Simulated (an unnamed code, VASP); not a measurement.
## BaAl2B4 in VASP and in the unnamed code

The input INCAR:

```
ALGO     = Normal         # electronic algorithm
EDIFF    = 1E-7           # SCF threshold, eV
EDIFFG   = -0.04          # ionic threshold
ENCUT    = 1230           # plane-wave cutoff, eV
GGA      = PE             # functional
GGA_COMPAT= False        
IBRION   = 2              # ionic algorithm
ISIF     = 3              # what is computed and relaxed
ISMEAR   = 0              # smearing method
LASPH    = True           # aspherical terms in the spheres
LCHARG   = False          # write CHGCAR
LREAL    = False          # projectors in reciprocal space
LWAVE    = False          # write WAVECAR
NELM     = 120            # most SCF steps
NELMIN   = 4            
NSW      = 90             # ionic steps
PREC     = Accurate       # precision mode
SIGMA    = 0.1            # smearing width, eV
```

The input KPOINTS:

```
k-points
0
Gamma
  6 6 4
```

File POSCAR:

```
BaAl2B4
1.0
    1.9196010100     -6.4810170400      0.0000000000
    1.9196010100      6.4810170400      0.0000000000
    0.0000000000      0.0000000000      3.7982354900
Ba Al B
1 2 4
Direct
    0.0000000000      0.0000000000      0.0000000000
    0.5892710100      0.4107289900      0.5000000000
    0.4107289900      0.5892710100      0.5000000000
    0.8103389900      0.1896610100      0.5000000000
    0.1896610100      0.8103389900      0.5000000000
    0.6961080000      0.3038920000      0.0000000000
    0.3038920000      0.6961080000      0.0000000000
```

Input for the unnamed code:

```yaml
crystal:
  lattice:
    - [1.91960101, -6.48101704, 0.0]
    - [1.91960101, 6.48101704, 0.0]
    - [0.0, 0.0, 3.79823549]
  atoms:
    - { symbol: Ba, position: [0.0, 0.0, 0.0] }
    - { symbol: Al, position: [0.58927101, 0.41072899, 0.5] }
    - { symbol: Al, position: [0.41072899, 0.58927101, 0.5] }
    - { symbol: B, position: [0.81033899, 0.18966101, 0.5] }
    - { symbol: B, position: [0.18966101, 0.81033899, 0.5] }
    - { symbol: B, position: [0.696108, 0.303892, 0.0] }
    - { symbol: B, position: [0.303892, 0.696108, 0.0] }
basis:
  ecutwfc: 420
kpoints:
  mp_grid: { grid: [6, 6, 4] }
hamiltonian:
  xc: pbe
scf:
  occupations: { method: gaussian, width: 0.1 }
  lower_state_search: "off"
output:
  forces: true
  stress: true
  eigenvalues: true
relax:
  adjacent_minimum: "off"
  f_tol: 0.04
  max_steps: 70
  cell: { stress_tol: 0.4 }
```

Change from the starting cell: species swapped into the PrRe4Si2 type (Cmmm, No. 65).

Alike in both runs: task relaxation of cell and atoms; functional PBE; k mesh 6 × 6 × 4; occupations gaussian, width 0.1 eV; no spin polarisation.

|  | VASP | unnamed code |
| --- | --- | --- |
| version | VASP 6.6.1 | unnamed code |
| potentials or method | VASP PAW PBE potentials, release 64 (Ba_sv, Al, B_h) | scalar-relativistic, plane waves, PAW |
| plane-wave cutoff (eV) | 1230 | 420 |
| valence electrons in the cell | 28 | 28 |

The unnamed code gave:

* gap on the k mesh at the Fermi level, each at its own relaxed structure (eV): none
* relaxed volume (Å³/atom): 14.97
* relaxed length of the cell vector where the two differ most in proportion (Å): 7.622

Estimate VASP's values.

gap on the k mesh at the Fermi level, each at its own relaxed structure (eV): none; relaxed volume (Å³/atom): 15.11; relaxed length of the cell vector where the two differ most in proportion (Å): 7.706.

A gap of «none» marks a metal or a gap that the smearing closes.

The k mesh is coarse, so the values compare programs but aren't converged. Spin-orbit coupling is off throughout.

Run times:

|  | VASP | unnamed code |
| --- | --- | --- |
| wall time | not given | 185 s |
| run on | 1 core | 1 thread |
| processor | Intel Xeon 6975P-C (Granite Rapids) | Intel Xeon at 2.5 GHz (Skylake/Cascade Lake) |
| launch command | `mpirun -np 1 vasp_std > vasp.out` | `dft run input.yaml --threads 1 --pin off --max-ram 2560MiB --backend cpu --events-out ev --progress --plain --runs-dir out` |

Each run was timed once on a shared host, so it is rough. The unnamed code's time covers its whole relaxation, of 16 steps. The unnamed code was a development build. These times show the scale of the cost.
